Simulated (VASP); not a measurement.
Input of a VASP 6.6.1 run:

INCAR

```
SYSTEM = Pb33S32
PREC     = Accurate       ! precision mode
ENCUT    = 520            ! plane-wave cutoff, eV
EDIFF    = 1E-6           ! SCF threshold, eV
ISMEAR   = -1             ! smearing method
SIGMA    = 0.05           ! smearing width, eV
LREAL    = Auto         
LASPH    = .TRUE.         ! aspherical terms in the spheres
NELM     = 80             ! most SCF steps
ALGO     = Normal         ! electronic algorithm
ISIF     = 2              ! what is computed and relaxed
LWAVE    = .FALSE.        ! write WAVECAR
LCHARG   = .FALSE.        ! write CHGCAR
GGA      = PS             ! functional
NBANDS   = 365            ! bands
NELECT   = 652.0        
ISYM     = 0            
LUSENCCL = .FALSE.
```

Contents of KPOINTS:

```
Automatic mesh
0
Gamma
  1 1 1
  0.25 0.25 0.25
```

File POSCAR:

```
Pb33S32
1.0
   11.8000000000      0.0000000000      0.0000000000
    0.0000000000     11.8000000000      0.0000000000
    0.0000000000      0.0000000000     11.8000000000
S Pb
32 33
Direct
    0.2478900000      0.9982760000      0.0013240000
    0.2499800000      0.9970620000      0.5012830000
    0.2482460000      0.4984330000      0.0017810000
    0.2464270000      0.4958250000      0.5032980000
    0.7478490000      0.9970590000      0.0036690000
    0.7515870000      0.0011510000      0.5052700000
    0.7497820000      0.4958310000      0.0003310000
    0.7596720000      0.4878320000      0.5135310000
    0.9981230000      0.2480510000      0.0013210000
    0.9969020000      0.2501420000      0.5012810000
    0.9968990000      0.7480090000      0.0036710000
    0.0009900000      0.7517480000      0.5052730000
    0.4982800000      0.2483980000      0.0017750000
    0.4956680000      0.2465920000      0.5032930000
    0.4956710000      0.7499330000      0.0003300000
    0.4876690000      0.7598350000      0.5135340000
    0.9973950000      0.9975540000      0.2531340000
    0.9992340000      0.9993990000      0.7527920000
    0.9991520000      0.4962200000      0.2496860000
    0.9971690000      0.4997450000      0.7509750000
    0.4960610000      0.9993090000      0.2496830000
    0.4995800000      0.9973310000      0.7509740000
    0.4871250000      0.4872760000      0.2406210000
    0.4958730000      0.4960330000      0.7528510000
    0.2482570000      0.2484160000      0.2516280000
    0.2478230000      0.2479840000      0.7514950000
    0.2465350000      0.7498900000      0.2493920000
    0.2497960000      0.7479350000      0.7506500000
    0.7497330000      0.2466970000      0.2493860000
    0.7477740000      0.2499620000      0.7506450000
    0.7594120000      0.7595740000      0.2418740000
    0.7514130000      0.7515800000      0.7549670000
    0.9984820000      0.9986490000      0.0015720000
    0.0032770000      0.0034520000      0.5031590000
    0.0015960000      0.4966120000      0.9972610000
    0.9974840000      0.4974380000      0.5023340000
    0.4964440000      0.0017590000      0.9972640000
    0.4972700000      0.9976380000      0.5023290000
    0.4958510000      0.4960110000      0.0024170000
    0.4731230000      0.4732910000      0.5256250000
    0.2467670000      0.2469320000      0.0000710000
    0.2431750000      0.2433450000      0.5015920000
    0.2431630000      0.7483670000      0.9969500000
    0.2490930000      0.7488610000      0.5022800000
    0.7481970000      0.2433280000      0.9969460000
    0.7486950000      0.2492570000      0.5022760000
    0.7486120000      0.7487780000      0.0030690000
    0.7742870000      0.7744600000      0.5282240000
    0.2437630000      0.0018140000      0.2499000000
    0.2479900000      0.9986600000      0.7519490000
    0.2488590000      0.4962100000      0.2494610000
    0.2434080000      0.4965740000      0.7552620000
    0.7488750000      0.9976750000      0.2509400000
    0.7496180000      0.0032480000      0.7569720000
    0.7717000000      0.4736200000      0.2271230000
    0.7486060000      0.4972870000      0.7513420000
    0.0016490000      0.2439260000      0.2499020000
    0.9984960000      0.2481580000      0.7519430000
    0.9975100000      0.7490400000      0.2509410000
    0.0030770000      0.7497970000      0.7569810000
    0.4960470000      0.2490160000      0.2494550000
    0.4964010000      0.2435760000      0.7552630000
    0.4734540000      0.7718580000      0.2271220000
    0.4971200000      0.7487730000      0.7513370000
    0.6240540000      0.6242190000      0.3785590000
```

Potentials or basis: VASP PAW PBE potentials, release 64 (S, Pb_d).

Command:

```bash
$ cat potpaw_PBE.64/S/POTCAR potpaw_PBE.64/Pb_d/POTCAR > POTCAR
$ mpirun -np 1 vasp_std > vasp.out
```

What does it give for the largest force?

0.039 eV/Å.

Forces in eV/Å, atoms in the order of the input:
```
S   -0.005 -0.002 -0.002
S   -0.006  0.006 -0.005
S    0.009 -0.007  0.010
S   -0.003 -0.005  0.001
S   -0.007  0.006 -0.006
S   -0.009 -0.010 -0.009
S   -0.001 -0.009 -0.006
S    0.000 -0.014  0.000
S   -0.003 -0.004 -0.002
S    0.006 -0.006 -0.005
S    0.007 -0.008 -0.006
S   -0.010 -0.009 -0.009
S   -0.007  0.009  0.011
S   -0.005 -0.003  0.001
S   -0.010 -0.001 -0.007
S   -0.014  0.000  0.000
S   -0.003 -0.003 -0.014
S   -0.001  0.000 -0.001
S    0.011 -0.008 -0.009
S   -0.002 -0.014  0.000
S   -0.007  0.010 -0.009
S   -0.014 -0.002  0.000
S    0.013  0.012  0.015
S   -0.007 -0.007  0.012
S    0.009  0.010 -0.004
S   -0.003 -0.003 -0.002
S   -0.007  0.002 -0.005
S   -0.004 -0.007  0.004
S    0.001 -0.007 -0.006
S   -0.007 -0.004  0.004
S    0.005  0.004 -0.016
S   -0.008 -0.009 -0.012
Pb   0.005  0.004 -0.006
Pb  -0.004 -0.003  0.000
Pb   0.004  0.010 -0.003
Pb  -0.001  0.004  0.017
Pb   0.012  0.005 -0.003
Pb   0.005  0.000  0.015
Pb   0.020  0.019 -0.016
Pb   0.003  0.003  0.003
Pb   0.000 -0.003  0.005
Pb   0.009  0.007  0.010
Pb   0.007  0.019  0.003
Pb   0.011  0.004  0.013
Pb   0.016  0.008  0.004
Pb   0.005  0.011  0.012
Pb   0.005  0.005  0.015
Pb  -0.019 -0.022 -0.026
Pb  -0.004  0.002  0.008
Pb   0.000 -0.007 -0.002
Pb  -0.021  0.011  0.012
Pb  -0.006  0.011 -0.002
Pb   0.007 -0.006  0.009
Pb   0.002  0.001 -0.004
Pb   0.000  0.009  0.001
Pb   0.007  0.005  0.003
Pb   0.001 -0.003  0.009
Pb  -0.008  0.000  0.002
Pb  -0.003  0.006  0.011
Pb   0.001 -0.001 -0.004
Pb   0.012 -0.021  0.011
Pb   0.011 -0.006 -0.003
Pb   0.006  0.004  0.001
Pb   0.004  0.010  0.005
Pb  -0.006 -0.008 -0.023
```

Caveat: the cell carries a net charge on a neutralising background, which shifts energy and pressure; the PAW data sets were made with another functional, which shifts forces and pressure a little.

Timing: the PBEsol single point behind this (65 atoms in its input) took 6.1 min of wall time on one NVIDIA H100 GPU, with one MPI rank of AMD EPYC 7R13 (Zen 3). The host and GPU were shared with other jobs.
